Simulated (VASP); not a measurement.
# MgTe (P6_3mc) in VASP: further runs, part 2 of 2

VASP 6.6.1. Earlier steps stand in the parts before.

### 4 Relaxation of cell and atoms, PBEsol

The input, INCAR:

```
ALGO = Normal ; EDIFF = 1E-7
EDIFFG = -0.01 ; ENCUT = 600
GGA = PS ; GGA_COMPAT = False
IBRION = 2 ; ISIF = 3
ISMEAR = 0 ; LASPH = True
LCHARG = False ; LREAL = False
LWAVE = False ; NELM = 120
NELMIN = 4 ; NSW = 80
PREC = Accurate ; SIGMA = 0.02
```

The input, KPOINTS:

```
k-points
0
Gamma
  6 6 4
```

The input, POSCAR:

```
MgTe
1.0
    4.3842777139      0.0000000000      0.0000000000
   -2.1921388570      3.7968958775      0.0000000000
    0.0000000000      0.0000000000      6.9812472453
Mg Te
2 2
Direct
    0.6666666667      0.3333333333      0.4962629880
    0.3333333333      0.6666666667      0.9962629880
    0.3333333333      0.6666666667      0.3787360120
    0.6666666667      0.3333333333      0.8787360120
```

Potentials or basis: VASP PAW PBE potentials, release 64 (Mg, Te).

On the command line:

```console
cat potpaw_PBE.64/Mg/POTCAR potpaw_PBE.64/Te/POTCAR > POTCAR
mpirun -np 1 vasp_std > vasp.out
```

OUTCAR:

```text
EDIFF = 1E-7
   EDIFFG = -0.01
   ENCUT = 600
   GGA = PS
   IBRION = 2
   ISIF = 3
   ISMEAR = 0
   LASPH = True
   LREAL = False
   NELM = 120
   NELMIN = 4
   NSW = 80
   PREC = Accurate

 ion  position               nearest neighbor table
   1  0.667  0.333  0.496-   3 2.66   3 2.66   3 2.66   4 2.67
   2  0.333  0.667  0.996-   4 2.66   4 2.66   4 2.66   3 2.67
   3  0.333  0.667  0.379-   1 2.66   1 2.66   1 2.66   2 2.67
   4  0.667  0.333  0.879-   2 2.66   2 2.66   2 2.66   1 2.67

  LATTYP: Found a hexagonal cell.
 ALAT       =     4.3842777139
 C/A-ratio  =     1.5923369141

  Lattice vectors:

 A1 = (   4.3842777139,   0.0000000000,   0.0000000000)
 A2 = (  -2.1921388570,   3.7968958775,   0.0000000000)
 A3 = (   0.0000000000,   0.0000000000,   6.9812472453)

Analysis of symmetry for initial positions (statically):
[... 185 lines left out ...]
  Total        4.8687772      4.8687772      5.0312326     -0.0000000      0.0000000      0.0000000
  in kB       67.1229017     67.1229017     69.3625770     -0.0000000      0.0000000      0.0000000
  external PRESSURE =      67.8694601 kB  Pullay stress =       0.0000000 kB
[... 291 lines left out ...]
--------------------------------------- Ionic step        9  -------------------------------------------

 number of electron      16.0000001 magnetization

 Free energy of the ion-electron system (eV)
  ---------------------------------------------------
  ext. energy  EPLUGINS =         0.00000000
  ---------------------------------------------------
  free energy    TOTEN  =       -13.79061326 eV

  energy without entropy =      -13.79061326  energy(sigma->0) =      -13.79061326

 E-fermi :   1.9774     XC(G=0):  -8.0324

 val. band max:        1.8934304055   @ k =   0.0000   0.0000   0.0000
 cond. band min:       4.2775894311   @ k =   0.0000   0.0000   0.0000
 fundamental gap:      2.3841590257
 Fermi energy:         1.9773606350

 k-point     1 :       0.0000    0.0000    0.0000
  band No.  band energies     occupation
      1      -8.3993      2.00000
      2      -7.7792      2.00000
      3      -1.4207      2.00000
      4       1.3746      2.00000
      5       1.3746      2.00000
      6       1.8687      2.00000
      7       1.8687      2.00000
      8       1.8934      2.00000
      9       4.2776      0.00000
     10       4.7938      0.00000
     11       7.1175      0.00000
     12       7.1175      0.00000
[... 329 lines left out ...]
  FREE ENERGIE OF THE ION-ELECTRON SYSTEM (eV)
  ---------------------------------------------------
  free  energy   TOTEN  =       -13.7906132573 eV

  energy  without entropy=      -13.7906132573  energy(sigma->0) =      -13.79061326

 reached required accuracy - stopping structural energy minimisation
```

OSZICAR:

```text
N       E                     dE             d eps       ncg     rms          rms(c)
DAV:   1     0.623967687766E+02    0.62397E+02   -0.59896E+03   504   0.117E+03
DAV:   2    -0.964042142265E+01   -0.72037E+02   -0.66605E+02   740   0.139E+02
DAV:   3    -0.137845641979E+02   -0.41441E+01   -0.41306E+01   648   0.401E+01
[... 86 lines left out ...]
DAV:   2    -0.137906912762E+02    0.11019E-03   -0.17132E-03   552   0.258E-01    0.542E-02
DAV:   3    -0.137906265243E+02    0.64752E-04   -0.12960E-04   572   0.643E-02    0.243E-02
DAV:   4    -0.137906136742E+02    0.12850E-04   -0.29315E-05   548   0.279E-02    0.102E-02
DAV:   5    -0.137906132597E+02    0.41454E-06   -0.36911E-06   768   0.119E-02    0.672E-03
DAV:   6    -0.137906132573E+02    0.23687E-08   -0.25108E-07   448   0.314E-03
   9 F= -.13790613E+02 E0= -.13790613E+02  d E =-.555541E-03
```

CONTCAR:

```text
MgTe
   1.00000000000000
     4.5627997128990749   -0.0000000000022683    0.0000000000000000
    -2.2813998565035374    3.9515004637706972   -0.0000000000000000
     0.0000000000000000    0.0000000000000000    7.4085580865483136
  Mg              Te
     2     2
Direct
     0.6666666667000030    0.3333333332999970    0.4989672071159427
     0.3333333332999970    0.6666666667000030    0.9989672071159424
     0.3333333332999970    0.6666666667000030    0.3760317928840528
     0.6666666667000030    0.3333333332999970    0.8760317928840530

  0.00000000E+00  0.00000000E+00  0.00000000E+00
  0.00000000E+00  0.00000000E+00  0.00000000E+00
  0.00000000E+00  0.00000000E+00  0.00000000E+00
  0.00000000E+00  0.00000000E+00  0.00000000E+00
```

Wall time 6.2 min (1 thread of Intel Xeon 8259CL, shared host); peak memory 0.29 GiB.

What came out:

```
Free energy                           : -13.7906 eV
Relaxed volume                        : 33.39 Å³/atom
Relaxed cell                          : a = 4.563 Å, b = 4.563 Å, c = 7.409 Å, α = 90.00°, β = 90.00°, γ = 120.00°
Space group after relaxing (to 0.1 Å) : P6_3mc (No. 186)
Energy gained by relaxing             : 82.5 meV/atom
Ionic steps                           : 9
Pressure after relaxing               : 0.0 GPa
Band gap on the k mesh                : 2.38 eV
```

Forces on the atoms (eV/Å):
```
Mg   0.000  0.000  0.002
Mg   0.000  0.000  0.002
Te   0.000  0.000 -0.002
Te   0.000  0.000 -0.002
```

The path:
```tsv
step	energy change (eV)	largest force (eV/Å)	pressure (GPa)	volume (Å³)
1	0.0000	0.0070	6.79	116.21
2	-0.3101	0.0514	-1.14	138.17
3	-0.3268	0.0450	0.03	133.48
4	-0.3268	0.0456	-0.06	133.84
5	-0.3275	0.0459	-0.07	133.85
6	-0.3290	0.0461	-0.07	133.89
7	-0.3290	0.0425	-0.07	133.95
8	-0.3296	0.0445	-0.07	133.92
9	-0.3301	0.0025	0.02	133.58
```

Final structure:
```cif
data_structure
_symmetry_space_group_name_H-M 'P 1'
_symmetry_Int_Tables_number 1
_cell_length_a 4.5628
_cell_length_b 4.5628
_cell_length_c 7.4086
_cell_angle_alpha 90.000
_cell_angle_beta 90.000
_cell_angle_gamma 120.000
_cell_volume 133.58
loop_
_atom_site_label
_atom_site_type_symbol
_atom_site_fract_x
_atom_site_fract_y
_atom_site_fract_z
_atom_site_occupancy
Mg1 Mg 0.66667 0.33333 0.49897 1
Mg2 Mg 0.33333 0.66667 0.99897 1
Te1 Te 0.33333 0.66667 0.37603 1
Te2 Te 0.66667 0.33333 0.87603 1
```

Caveat: the PAW data sets were made with another functional, which shifts forces and pressure a little; spin-orbit coupling is left out, which moves the levels of the heavy elements.

### 5 Overview

| task | cell | smearing | gap on the mesh (eV) | pressure (GPa) |
| --- | --- | --- | --- | --- |
| single point | a = 4.384, b = 4.384, c = 6.981 Å, angles 90.0, 90.0, 120.0°, 4 atoms, atomic positions A | gaussian 0.1 eV | 2.80 | 6.8 |
| single point | a = 4.562, b = 4.562, c = 7.408 Å, angles 90.0, 90.0, 120.0°, 4 atoms, atomic positions B | gaussian 0.02 eV | 2.39 | 0.0 |
| relaxation of cell and atoms | relaxed from a = 4.384, b = 4.384, c = 6.981 Å, angles 90.0, 90.0, 120.0°, 4 atoms, atomic positions A | gaussian 0.02 eV | 2.38 | 0.0 |

Alike in all rows: level PBEsol; potentials or basis VASP PAW PBE potentials, release 64 (Mg, Te); no spin polarisation; k mesh 6 × 6 × 4; cutoff (eV) 600.

Caveats: the PAW data sets were made with another functional, which shifts forces and pressure a little; spin-orbit coupling is left out, which moves the levels of the heavy elements; the cell stands under pressure (at least some runs).

Absolute energies hang on the potentials; compare differences alone.
